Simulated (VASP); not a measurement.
A run of VASP 6.6.1 is set up as follows.

INCAR

```
SYSTEM = V2H
PREC = Accurate
ENCUT = 600
EDIFF = 1E-6
ISMEAR = 0
SIGMA = 0.1
LREAL = .FALSE.
LASPH = .TRUE.
NELM = 100
ALGO = Normal
ISIF = 3
LWAVE = .FALSE.
LCHARG = .FALSE.
GGA = PE
IBRION = 2
NSW = 90
EDIFFG = -0.04
```

The input KPOINTS:

```
Automatic mesh
0
G
  6 6 6
  0 0 0
```

File POSCAR:

```
V2H
1.0
    0.0000000000      3.0619221592      3.0619221592
    3.0619221592      0.0000000000      3.0619221592
    3.0619221592      3.0619221592      0.0000000000
V H
4 2
Direct
    0.6250000000      0.6250000000      0.6250000000
    0.1250000000      0.6250000000      0.6250000000
    0.6250000000      0.6250000000      0.1250000000
    0.6250000000      0.1250000000      0.6250000000
    0.0000000000      0.0000000000      0.0000000000
    0.2500000000      0.2500000000      0.2500000000
```

Potentials or basis: VASP PAW PBE potentials, release 64 (V_sv, H).

Command:

```sh
$ cat potpaw_PBE.64/V_sv/POTCAR potpaw_PBE.64/H/POTCAR > POTCAR
$ mpirun -np 1 vasp_std > vasp.out
```

What does it give for the relaxed cell?

a = 4.812 Å, b = 4.812 Å, c = 4.812 Å, α = 60.00°, β = 60.00°, γ = 60.00°.

Estimate the relaxed volume.

13.13 Å³/atom.

Estimate the band gap on the k mesh.

zero (bands 27 and 28 overlap by 0.77 eV).

The path:
```
step  energy change (eV)  largest force (eV/Å)  pressure (GPa)  volume (Å³)
   1              0.0000                0.0000           50.75        57.41
   2             -2.4327                0.0000           -7.40        86.46
   3             -2.6213                0.0000            0.75        78.11
   4             -2.6227                0.0000           -0.06        78.79
```

Caveat: the volume moved by over 15 % at a fixed basis, so the end points are rough.

The PBE cell relaxation behind this (6 atoms in its input) took 2.7 min of wall time on one MPI rank of Intel Xeon Platinum 8375C (Ice Lake). The host was shared, so the time is rough.
